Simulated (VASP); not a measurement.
Set up this calculation in VASP 6.6.1, as the native input.

- Task: single point
- Functional: PBE
- Potentials or basis: VASP PAW PBE potentials, release 64 (Mo_sv, S)
- Cutoff: 520 eV
- k mesh: 1 × 1 × 10
- Occupations: gaussian, width 0.05 eV
- Spin: no spin polarisation
- Dipole correction: no
- Further INCAR settings: LREAL = Auto; ALGO = Normal; EDIFF = 1e-06; NBANDS = 107

The structure of MoS2 lies in POSCAR:

```
MoS2
1.0
   18.6000000000      0.0000000000      0.0000000000
    0.0000000000     12.5000000000      0.0000000000
    0.0000000000      0.0000000000      5.5305991796
Mo S
7 14
Direct
    0.7575074940      0.5000000000      0.3333333333
    0.5858358313      0.5000000000      0.3333333333
    0.6716716626      0.5000000000      0.8333333333
    0.4141641687      0.5000000000      0.3333333333
    0.5000000000      0.5000000000      0.8333333333
    0.2424925060      0.5000000000      0.3333333333
    0.3283283374      0.5000000000      0.8333333333
    0.6716716626      0.6266793047      0.1666666667
    0.7575074940      0.6266793047      0.6666666667
    0.5000000000      0.6266793047      0.1666666667
    0.5858358313      0.6266793047      0.6666666667
    0.3283283374      0.6266793047      0.1666666667
    0.4141641687      0.6266793047      0.6666666667
    0.2424925060      0.6266793047      0.6666666667
    0.7575074940      0.3733206953      0.0000000000
    0.5858358313      0.3733206953      0.0000000000
    0.6716716626      0.3733206953      0.5000000000
    0.4141641687      0.3733206953      1.0000000000
    0.5000000000      0.3733206953      0.5000000000
    0.2424925060      0.3733206953      1.0000000000
    0.3283283374      0.3733206953      0.5000000000
```

The input as run:

INCAR

```
SYSTEM = MoS2
PREC     = Accurate       ! precision mode
ENCUT    = 520            ! plane-wave cutoff, eV
EDIFF    = 1E-6           ! SCF threshold, eV
ISMEAR   = 0              ! smearing method
SIGMA    = 0.05           ! smearing width, eV
LREAL    = Auto         
LASPH    = .TRUE.         ! aspherical terms in the spheres
NELM     = 80             ! most SCF steps
ALGO     = Normal         ! electronic algorithm
ISIF     = 2              ! what is computed and relaxed
LWAVE    = .FALSE.        ! write WAVECAR
LCHARG   = .FALSE.        ! write CHGCAR
GGA      = PE             ! functional
NBANDS   = 107            ! bands
```

KPOINTS

```
regular mesh
0
G
  1 1 10
  0 0 0
```

Potentials or basis: VASP PAW PBE potentials, release 64 (Mo_sv, S).

Launch:

```console
$ cat potpaw_PBE.64/Mo_sv/POTCAR potpaw_PBE.64/S/POTCAR > POTCAR
$ mpirun -np 1 vasp_std > vasp.out
```

It gave:

```yaml
Largest_force: 5.081 eV/Å
Band_gap_on_the_k_mesh: 0.17 eV (least direct gap 0.19 eV)
```

Run time: 54 min on 1 thread of Oxide Virtual Turin-like Processor, on a shared host, peak memory 1.3 GiB.
